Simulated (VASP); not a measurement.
A run of VASP 6.6.1:

File INCAR:

```
SYSTEM = NaTiO2
  PREC = Accurate
  ENCUT = 520
  EDIFF = 1E-7
  ISMEAR = -1
  SIGMA = 0.03
  LREAL = .FALSE.
  LASPH = .TRUE.
  NELM = 80
  ALGO = Normal
  ISIF = 2
  LWAVE = .FALSE.
  LCHARG = .TRUE.
  GGA = CA
  LELF = .TRUE.
  LVHAR = .TRUE.
  NBANDS = 24
```

File KPOINTS:

```
Automatic mesh
0
G
  10 10 10
  0 0 0
```

File POSCAR:

```
NaTiO2
1.0
    1.4810510677      0.8550852326      5.3075185625
   -1.4810510677      0.8550852326      5.3075185625
    0.0000000000     -1.7101704652      5.3075185625
Na Ti O
1 1 2
Direct
    0.0000000000      0.0000000000      0.0000000000
    0.5000000000      0.5000000000      0.5000000000
    0.7638036100      0.7638036100      0.7638036100
    0.2361963900      0.2361963900      0.2361963900
```

Potentials or basis: VASP PAW LDA potentials, release 64 (Na_pv, Ti_sv, O).

The run is started by

```sh
$ cat potpaw_LDA.64/Na_pv/POTCAR potpaw_LDA.64/Ti_sv/POTCAR potpaw_LDA.64/O/POTCAR > POTCAR
$ mpirun -np 1 vasp_std > vasp.out
```

Hardware: 1 thread of Intel(R) Xeon(R) 6975P-C (Granite Rapids), on a shared host.

Problem. Estimate the wall time of this run.

Solution. Wall time 3.7 min on 1 thread of Intel(R) Xeon(R) 6975P-C (Granite Rapids) (shared host), peak memory 0.27 GiB. Counts: scf iterations 16, k points 116.
